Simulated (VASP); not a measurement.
# CoPtO2 in VASP: relaxation of the atoms with PBEsol

Aim: the relaxation of the atoms of CoPtO2 with PBEsol.

Program: VASP 6.6.1. These are calculated values, not measurements. Logs are shortened: lines on timing, memory, paths and dates and some standing lists are left out, and cuts for length are marked.

## 1. The cell of the first run

The cell holds a slab with vacuum, 8 atoms: a = 2.810 Å, b = 2.810 Å, c = 26.812 Å, α = 90.00°, β = 90.00°, γ = 120.00°.

## 2. Relaxation of the atoms, PBEsol

File INCAR:

```
SYSTEM = CoPtO2
PREC     = Accurate       ! precision mode
ENCUT    = 520            ! plane-wave cutoff, eV
EDIFF    = 1E-7           ! SCF threshold, eV
ISMEAR   = 0              ! smearing method
SIGMA    = 0.1            ! smearing width, eV
LREAL    = .False.        ! projectors in reciprocal space
LASPH    = .True.         ! aspherical terms in the spheres
NELM     = 80             ! most SCF steps
ALGO     = Fast           ! electronic algorithm
ISIF     = 2              ! what is computed and relaxed
LWAVE    = .False.        ! write WAVECAR
LCHARG   = .False.        ! write CHGCAR
LDIPOL   = .True.       
IDIPOL   = 3            
DIPOL    = 0.5 0.5 0.490
GGA      = PS             ! functional
IBRION   = 2              ! ionic algorithm
NSW      = 90             ! ionic steps
EDIFFG   = -0.03          ! ionic threshold
```

File KPOINTS:

```
Automatic mesh
0
Gamma
  12 12 1
  0 0 0
```

File POSCAR:

```
CoPtO2
1.0
    2.8101831225      0.0000000000      0.0000000000
   -1.4050915613      2.4336899734      0.0000000000
    0.0000000000      0.0000000000     26.8115356451
O Co Pt
4 2 2
Selective dynamics
Direct
    0.0000000000      0.0000000000      0.3170277194  F F F
    0.6666666667      0.3333333333      0.3888793212  F F F
    0.6666666667      0.3333333333      0.5370402263  T T T
    0.3333333333      0.6666666667      0.6088918281  T T T
    0.3333333333      0.6666666667      0.3529535203  F F F
    0.0000000000      0.0000000000      0.5729660272  T T T
    0.6666666667      0.3333333333      0.4629597737  F F F
    0.3333333333      0.6666666667      0.6829722806  T T T
```

Potentials or basis: VASP PAW PBE potentials, release 64 (O, Co, Pt).

The run is started by

```console
$ cat potpaw_PBE.64/O/POTCAR potpaw_PBE.64/Co/POTCAR potpaw_PBE.64/Pt/POTCAR > POTCAR
$ mpirun -np 1 vasp_std > vasp.out
```

OUTCAR:

```text
SYSTEM = CoPtO2
   PREC = Accurate
   ENCUT = 520
   EDIFF = 1E-7
   ISMEAR = 0
   LREAL = .False.
   LASPH = .True.
   NELM = 80
   ISIF = 2
   GGA = PS
   IBRION = 2
   NSW = 90
   EDIFFG = -0.03

 ion  position               nearest neighbor table
   1  0.000  0.000  0.317-   5 1.89   5 1.89   5 1.89
   2  0.667  0.333  0.389-   5 1.89   5 1.89   5 1.89   7 1.99
   3  0.667  0.333  0.537-   6 1.89   6 1.89   6 1.89   7 1.99
   4  0.333  0.667  0.609-   6 1.89   6 1.89   6 1.89   8 1.99
   5  0.333  0.667  0.353-   2 1.89   1 1.89   2 1.89   1 1.89   1 1.89   2 1.89
   6  0.000  0.000  0.573-   4 1.89   3 1.89   4 1.89   3 1.89   4 1.89   3 1.89
   7  0.667  0.333  0.463-   2 1.99   3 1.99
   8  0.333  0.667  0.683-   4 1.99

  LATTYP: Found a hexagonal cell.
 ALAT       =     2.8101831225
 C/A-ratio  =     9.5408500003

  Lattice vectors:

 A1 = (   2.8101831225,   0.0000000000,   0.0000000000)
 A2 = (  -1.4050915613,   2.4336899734,   0.0000000000)
 A3 = (   0.0000000000,   0.0000000000,  26.8115356451)

Analysis of symmetry for initial positions (statically):
=====================================================================
 Subroutine PRICEL returns:
 Original cell was already a primitive cell.

 Routine SETGRP: Setting up the symmetry group for a
 hexagonal supercell.

 Subroutine GETGRP returns: Found  6 space group operations
 (whereof  6 operations were pure point group operations)
 out of a pool of 24 trial point group operations.

The static configuration has the point symmetry C_3v.

Analysis of symmetry for dynamics (positions and initial velocities):
=====================================================================
 Subroutine PRICEL returns:
 Original cell was already a primitive cell.

 Routine SETGRP: Setting up the symmetry group for a
 hexagonal supercell.

 Subroutine GETGRP returns: Found  6 space group operations
 (whereof  6 operations were pure point group operations)
 out of a pool of 24 trial point group operations.

The dynamic configuration has the point symmetry C_3v.

Analysis of constrained symmetry for selective dynamics:
=====================================================================
 Subroutine PRICEL returns:
 Original cell was already a primitive cell.

 Routine SETGRP: Setting up the symmetry group for a
 hexagonal supercell.

[... 152 lines left out ...]

 number of electron      62.0000003 magnetization

 Free energy of the ion-electron system (eV)
  ---------------------------------------------------
  ext. energy  EPLUGINS =         0.00000000
  ---------------------------------------------------
  free energy    TOTEN  =       -55.59061335 eV

  energy without entropy =      -55.54034021  energy(sigma->0) =      -55.56547678

------------------------ aborting loop because EDIFF is reached ----------------------------------------

  FORCE on cell =-STRESS in cart. coord.  units (eV):
  Direction    XX          YY          ZZ          XY          YZ          ZX
  --------------------------------------------------------------------------------------
  -------------------------------------------------------------------------------------
  Total       -3.1133243     -3.1133243      1.6595059      0.0000000      0.0000000     -0.0000000
  in kB      -27.2027855    -27.2027855     14.4999937      0.0000000      0.0000000     -0.0000000
  external PRESSURE =     -13.3018591 kB  Pullay stress =       0.0000000 kB
[... 23 lines left out ...]
  FREE ENERGIE OF THE ION-ELECTRON SYSTEM (eV)
  ---------------------------------------------------
  free  energy   TOTEN  =       -55.5906133463 eV

  energy  without entropy=      -55.5403402138  energy(sigma->0) =      -55.56547678

 dipolmoment           0.000000      0.000000      0.164752 electrons x Angstroem

--------------------------------------- Ionic step        2  -------------------------------------------

 number of electron      62.0000002 magnetization

------------------------ aborting loop because EDIFF is reached ----------------------------------------
[... 79 lines left out ...]
--------------------------------------- Ionic step        4  -------------------------------------------

 number of electron      62.0000002 magnetization

 E-fermi :   0.0011     XC(G=0):  -6.3073

 val. band max:       -0.0074853047   @ k =   0.0833   0.0833   0.0000
 cond. band min:       0.0134680865   @ k =   0.4167  -0.0000   0.0000
 fundamental gap:      0.0209533913
 Fermi energy:         0.0010701239

 k-point     1 :       0.0000    0.0000    0.0000
  band No.  band energies     occupation
      1     -21.5509      2.00000
      2     -20.6167      2.00000
      3     -19.7774      2.00000
      4     -18.0680      2.00000
      5      -9.2309      2.00000
      6      -7.7413      2.00000
[... 958 lines left out ...]
--------------------------------------- Ionic step        9  -------------------------------------------

 number of electron      61.9999998 magnetization

 dipolmoment           0.000000      0.000000     -0.085872 electrons x Angstroem

 Free energy of the ion-electron system (eV)
  ---------------------------------------------------
  ext. energy  EPLUGINS =         0.00000000
  ---------------------------------------------------
  free energy    TOTEN  =       -55.62173540 eV

  energy without entropy =      -55.56996686  energy(sigma->0) =      -55.59585113

 E-fermi :  -0.0161     XC(G=0):  -6.3238

 val. band max:       -0.0235862120   @ k =   0.0833   0.0833   0.0000
 cond. band min:      -0.0052107196   @ k =   0.4167  -0.0000   0.0000
 fundamental gap:      0.0183754924
 Fermi energy:        -0.0161258625

 k-point     1 :       0.0000    0.0000    0.0000
  band No.  band energies     occupation
      1     -21.4184      2.00000
      2     -20.6355      2.00000
      3     -19.7219      2.00000
      4     -18.0866      2.00000
      5      -9.1469      2.00000
      6      -7.7447      2.00000
[... 749 lines left out ...]
     36       1.9329      0.00000
     37       5.7103      0.00000

------------------------ aborting loop because EDIFF is reached ----------------------------------------

 vacuum level on the upper side and lower side of the slab       (xc-potential included)        -1.231         1.000

  FORCE on cell =-STRESS in cart. coord.  units (eV):
  Direction    XX          YY          ZZ          XY          YZ          ZX
  --------------------------------------------------------------------------------------
  -------------------------------------------------------------------------------------
  Total       -3.8422563     -3.8422563     -0.9418538      0.0000000      0.0000000      0.0000000
  in kB      -33.5718556    -33.5718556     -8.2294820      0.0000000      0.0000000      0.0000000
  external PRESSURE =     -25.1243977 kB  Pullay stress =       0.0000000 kB
[... 23 lines left out ...]
  FREE ENERGIE OF THE ION-ELECTRON SYSTEM (eV)
  ---------------------------------------------------
  free  energy   TOTEN  =       -55.6217353969 eV

  energy  without entropy=      -55.5699668620  energy(sigma->0) =      -55.59585113

 reached required accuracy - stopping structural energy minimisation

 vacuum level on the upper side and lower side of the slab         5.310         7.585
```

It took 61 min on 1 thread of Oxide Virtual Turin-like, shared host; peak memory 0.39 GiB.

What came out:

```
Free energy               : -55.6217 eV
Energy gained by relaxing : 3.9 meV/atom
Ionic steps               : 9
Band gap on the k mesh    : zero (bands 31 and 32 overlap by 0.93 eV)
```

The path:
| step | energy change (eV) | largest force on free atoms (eV/Å) | pressure (GPa) |
| --- | --- | --- | --- |
| 1 | 0.0000 | 0.7819 | -1.33 |
| 2 | -0.0189 | 0.3728 | -1.65 |
| 3 | -0.0192 | 0.2701 | -1.61 |
| 4 | -0.0237 | 0.1653 | -1.81 |
| 5 | -0.0237 | 0.2150 | -1.84 |
| 6 | -0.0260 | 0.1207 | -1.98 |
| 7 | -0.0264 | 0.2389 | -2.06 |
| 8 | -0.0285 | 0.1772 | -2.18 |
| 9 | -0.0311 | 0.0212 | -2.51 |

Final structure:
```cif
data_structure
_symmetry_space_group_name_H-M 'P 1'
_symmetry_Int_Tables_number 1
_cell_length_a 2.8102
_cell_length_b 2.8102
_cell_length_c 26.8115
_cell_angle_alpha 90.000
_cell_angle_beta 90.000
_cell_angle_gamma 120.000
_cell_volume 183.37
loop_
_atom_site_label
_atom_site_type_symbol
_atom_site_fract_x
_atom_site_fract_y
_atom_site_fract_z
_atom_site_occupancy
O1 O 0.00000 0.00000 0.31703 1
O2 O 0.66667 0.33333 0.38888 1
O3 O 0.66667 0.33333 0.53746 1
O4 O 0.33333 0.66667 0.61003 1
Co1 Co 0.33333 0.66667 0.35295 1
Co2 Co 0.00000 0.00000 0.57409 1
Pt1 Pt 0.66667 0.33333 0.46296 1
Pt2 Pt 0.33333 0.66667 0.68691 1
```

Caveat: the PAW data sets were made with another functional, which shifts forces and pressure a little; spin-orbit coupling is left out, which moves the levels of the heavy elements; the run has no spin polarisation; semilocal functionals often make such compounds metallic where correlation or magnetic order opens a gap, which also shifts bond lengths.
